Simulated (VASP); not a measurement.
A run of VASP 6.6.1 is set up as follows.

File POSCAR:

```
Al3In5As8
1.0
   11.8511570000      0.0000000000      0.0000000000
    0.0000000000     11.8511570000      0.0000000000
    0.0000000000      0.0000000000     11.8511570000
Al In As
12 20 32
Direct
    0.9953740000      0.0003630000      0.9991710000
    0.9987280000      0.4952660000      0.4994120000
    0.5023070000      0.0023480000      0.4980210000
    0.2479600000      0.2515930000      0.5031800000
    0.7511530000      0.2468750000      0.4991050000
    0.2441520000      0.4953060000      0.7445650000
    0.7494690000      0.9976350000      0.2520490000
    0.7508710000      0.0038890000      0.7471830000
    0.7518210000      0.5023330000      0.2544850000
    0.9981290000      0.2491560000      0.7450220000
    0.9950390000      0.7492140000      0.2503860000
    0.5044440000      0.7517750000      0.2525740000
    0.9964760000      0.0042880000      0.5001180000
    0.0012670000      0.5002230000      0.9997080000
    0.5053860000      0.9992990000      0.0031510000
    0.4997580000      0.5035640000      0.0022670000
    0.5004650000      0.4983450000      0.4989560000
    0.2449110000      0.2507350000      0.9969940000
    0.2489230000      0.7507610000      0.0018700000
    0.2488760000      0.7490030000      0.4991730000
    0.7557550000      0.2467420000      0.9998980000
    0.7527550000      0.7556580000      0.0076440000
    0.7510840000      0.7530360000      0.4940660000
    0.2496060000      0.9988760000      0.2524010000
    0.2483980000      0.0045400000      0.7484530000
    0.2481840000      0.5024190000      0.2553170000
    0.7543140000      0.4950810000      0.7456400000
    0.9963470000      0.2504660000      0.2538770000
    0.0009760000      0.7498810000      0.7500400000
    0.5038740000      0.2496910000      0.2574780000
    0.5006410000      0.2486930000      0.7436610000
    0.4991110000      0.7519300000      0.7495410000
    0.1160240000      0.1193430000      0.1197520000
    0.1239740000      0.1372680000      0.6235450000
    0.1179750000      0.6312410000      0.1323450000
    0.1221490000      0.6130560000      0.6223920000
    0.6336660000      0.1201330000      0.1331650000
    0.6315220000      0.1200250000      0.6169680000
    0.6271650000      0.6271960000      0.1395300000
    0.6269100000      0.6253750000      0.6235250000
    0.3730980000      0.3731750000      0.1276940000
    0.3637890000      0.3748890000      0.6226580000
    0.3833210000      0.8684820000      0.1316980000
    0.3795150000      0.8829000000      0.6178470000
    0.8695640000      0.3827840000      0.1313640000
    0.8797740000      0.3652980000      0.6158490000
    0.8819800000      0.8843040000      0.1350850000
    0.8696760000      0.8808010000      0.6303020000
    0.3730430000      0.1270750000      0.3895430000
    0.3777610000      0.1249050000      0.8768380000
    0.3834360000      0.6323870000      0.3700280000
    0.3644240000      0.6176760000      0.8660490000
    0.8607010000      0.1235610000      0.3737760000
    0.8815610000      0.1198060000      0.8662400000
    0.8817710000      0.6189930000      0.3712650000
    0.8724210000      0.6257120000      0.8762180000
    0.1255140000      0.3736620000      0.3871230000
    0.1201310000      0.3737830000      0.8610980000
    0.1144440000      0.8684720000      0.3706070000
    0.1196610000      0.8823440000      0.8809620000
    0.6401900000      0.3763070000      0.3788670000
    0.6252630000      0.3733190000      0.8750080000
    0.6190330000      0.8823180000      0.3687260000
    0.6335620000      0.8815470000      0.8693230000
```

Contents of INCAR.step1:

```
PREC     = Accurate       # precision mode
ENCUT    = 400            # plane-wave cutoff, eV
EDIFF    = 1E-5           # SCF threshold, eV
ISMEAR   = -1             # smearing method
SIGMA    = 0.05           # smearing width, eV
LREAL    = Auto         
LASPH    = T              # aspherical terms in the spheres
NELM     = 120            # most SCF steps
ALGO     = Normal         # electronic algorithm
ISIF     = 2              # what is computed and relaxed
LWAVE    = T              # write WAVECAR
LCHARG   = F              # write CHGCAR
GGA      = PE             # functional
ISYM     = -1           
NBANDS   = 266            # bands
GGA_COMPAT= F            
KPAR     = 1
```

INCAR.step2

```
PREC     = Accurate       # precision mode
ENCUT    = 400            # plane-wave cutoff, eV
EDIFF    = 1E-6           # SCF threshold, eV
ISMEAR   = -1             # smearing method
SIGMA    = 0.05           # smearing width, eV
LREAL    = Auto         
LASPH    = T              # aspherical terms in the spheres
NELM     = 120            # most SCF steps
ALGO     = Normal         # electronic algorithm
ISIF     = 2              # what is computed and relaxed
LWAVE    = F              # write WAVECAR
LCHARG   = F              # write CHGCAR
GGA      = PE             # functional
LHFCALC  = T              # exact exchange
HFSCREEN = 0.2079         # screening, 1/A
PRECFOCK = Fast         
ISTART   = 1            
ISYM     = -1           
NBANDS   = 266            # bands
GGA_COMPAT= F            
KPAR     = 1
```

The input KPOINTS:

```
explicit points
1
Reciprocal
  0.25000000   0.25000000   0.25000000 1
```

Potentials or basis: VASP PAW PBE potentials, release 64 (Al, In_d, As).

Launch:

```bash
$ cat potpaw_PBE.64/Al/POTCAR potpaw_PBE.64/In_d/POTCAR potpaw_PBE.64/As/POTCAR > POTCAR
$ cp INCAR.step1 INCAR
$ mpirun -np 4 vasp_std > vasp.out
$ cp INCAR.step2 INCAR
$ mpirun -np 4 vasp_std > vasp.out
```

(1) What does it give for the band gap on the k mesh?

(2) What does it give for the pressure?

(3) What does it give for the largest force?

Answers

(1) 2.27 eV.

(2) 0.3 GPa.

(3) 0.053 eV/Å.

Caveat: the PAW data sets were made with another functional, which shifts forces and pressure a little; spin-orbit coupling is left out, which moves the levels of the heavy elements; a shifted mesh leaves out Γ, where band edges can lie.

Time and hardware: the HSE06 single point behind this (64 atoms in its input) needed 20 min of wall time on 4 MPI ranks of AMD EPYC 9R14 (Zen 4). The host was shared with other jobs.
